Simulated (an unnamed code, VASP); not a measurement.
**TePb2Se: VASP beside the unnamed code**

Contents of INCAR:

```
SYSTEM = TePb2Se
PREC = Accurate
ENCUT = 520
EDIFF = 1E-7
ISMEAR = 0
SIGMA = 0.03
LREAL = .False.
LASPH = .True.
NELM = 100
ALGO = Normal
ISIF = 2
LWAVE = .False.
LCHARG = .False.
GGA = CA
NBANDS = 28
```

Contents of KPOINTS:

```
regular mesh
0
Gamma
  9 9 9
  0 0 0
```

POSCAR

```
TePb2Se
1.0
    2.1960454090      1.2678874081      7.1625155138
   -2.1960454090      1.2678874081      7.1625155138
    0.0000000000     -2.5357748161      7.1625155138
Te Pb Se
1 2 1
Direct
    0.5000000000      0.5000000000      0.5000000000
    0.7444022209      0.7444022209      0.7444022209
    0.2555977791      0.2555977791      0.2555977791
    0.0000000000      0.0000000000      0.0000000000
```

Input for the unnamed code:

```yaml
crystal:
  lattice:
    - [2.196045409, 1.2678874081, 7.1625155138]
    - [-2.196045409, 1.2678874081, 7.1625155138]
    - [0.0, -2.5357748161, 7.1625155138]
  atoms:
    - { symbol: Te, position: [0.5, 0.5, 0.5] }
    - { symbol: Pb, position: [0.7444022209, 0.7444022209, 0.7444022209] }
    - { symbol: Pb, position: [0.2555977791, 0.2555977791, 0.2555977791] }
    - { symbol: Se, position: [0.0, 0.0, 0.0] }
basis:
  ecutwfc: 420
kpoints:
  mp_grid: { grid: [9, 9, 9] }
hamiltonian:
  xc: lda
scf:
  occupations: { method: gaussian, width: 0.03 }
output:
  forces: true
  stress: true
  eigenvalues: true
  write_density: true
  write_potential: true
  elf: true
  volumetric_format: npy
```

Alike in both runs: task single point; functional LDA; k mesh 9 × 9 × 9; occupations gaussian, width 0.03 eV; no spin polarisation.

|  | VASP | unnamed code |
| --- | --- | --- |
| version | VASP 6.6.1 | unnamed code |
| potentials or method | VASP PAW LDA potentials, release 64 (Te, Pb_d, Se) | scalar-relativistic, plane waves, PAW |
| plane-wave cutoff (eV) | 520 | 420 |
| valence electrons in the cell | 40 | 60 |

```csv
,VASP,unnamed code,unnamed code less VASP
gap on the k mesh at the Fermi level (eV),0.37,0.39,+0.018
least direct gap on the mesh (eV),0.37,0.39,+0.018
pressure (GPa),0.1,0.0,-0.10
```

LDA's correlation is that of Perdew and Zunger in VASP and of Perdew and Wang (1992) in the unnamed code. VASP's potentials hold 40 valence electrons a cell and the unnamed code's 60, so a difference there can come from the potentials and not from the codes.

Neither program's run includes spin-orbit coupling.

Time and hardware:

- unnamed code: 28 s of wall time on 1 thread of an Arm Neoverse V1, started by `dft run input.yaml --threads 1 --pin off --max-ram 2048MiB --backend cpu --events-out ev --progress --plain --runs-dir out`.

Each time is that of a single run on a shared host, so it is rough. A run may also have computed things that aren't shown. The unnamed code was a development build.
